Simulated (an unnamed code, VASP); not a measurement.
One calculation of Ba, two programs

Contents of INCAR:

```
PREC = Accurate
ENCUT = 520
EDIFF = 1E-6
ISMEAR = 0
SIGMA = 0.15
LREAL = F
LASPH = T
NELM = 60
ALGO = Fast
ISIF = 2
LWAVE = F
LCHARG = T
GGA = PS
LELF = T
LVHAR = T
NBANDS = 17
```

File KPOINTS:

```
Automatic mesh
0
Gamma
  9 9 14
```

Contents of POSCAR:

```
Ba
1.0
    7.0919155192      0.0000000000      0.0000000000
   -3.5459577597      6.1417790011      0.0000000000
    0.0000000000      0.0000000000      3.8044354002
Ba
2
Direct
    0.3333333333      0.6666666667      0.5000000000
    0.6666666667      0.3333333333      0.5000000000
```

Input for the unnamed code:

```yaml
crystal:
  lattice:
    - [7.0919155192, 0.0, 0.0]
    - [-3.5459577597, 6.1417790011, 0.0]
    - [0.0, 0.0, 3.8044354002]
  atoms:
    - { symbol: Ba, position: [0.3333333333, 0.6666666667, 0.5] }
    - { symbol: Ba, position: [0.6666666667, 0.3333333333, 0.5] }
basis:
  ecutwfc: 420
kpoints:
  mp_grid: { grid: [9, 9, 14] }
hamiltonian:
  xc: pbesol
scf:
  occupations: { method: gaussian, width: 0.15 }
output:
  forces: true
  stress: true
  eigenvalues: true
```

Alike in both runs: task single point; functional PBEsol; k mesh 9 × 9 × 14; occupations gaussian, width 0.15 eV; no spin polarisation.

```csv
,VASP,unnamed code
version,VASP 6.6.1,unnamed code
potentials or method,"VASP PAW PBE potentials, release 64 (Ba_sv)","scalar-relativistic, plane waves, PAW"
plane-wave cutoff (eV),520,420
valence electrons in the cell,20,20
```

|  | VASP | unnamed code | unnamed code less VASP |
| --- | --- | --- | --- |
| gap on the k mesh at the Fermi level (eV) | none | none | - |
| pressure (GPa) | -0.1 | -0.2 | -0.07 |
| traceless stress, the component that is largest in VASP (GPa) | 0.37 | 0.33 | -0.038 |

VASP's potentials were made for PBE, not for PBEsol. A gap of «none» marks a metal or a gap that the smearing closes.

Neither program's run includes spin-orbit coupling.
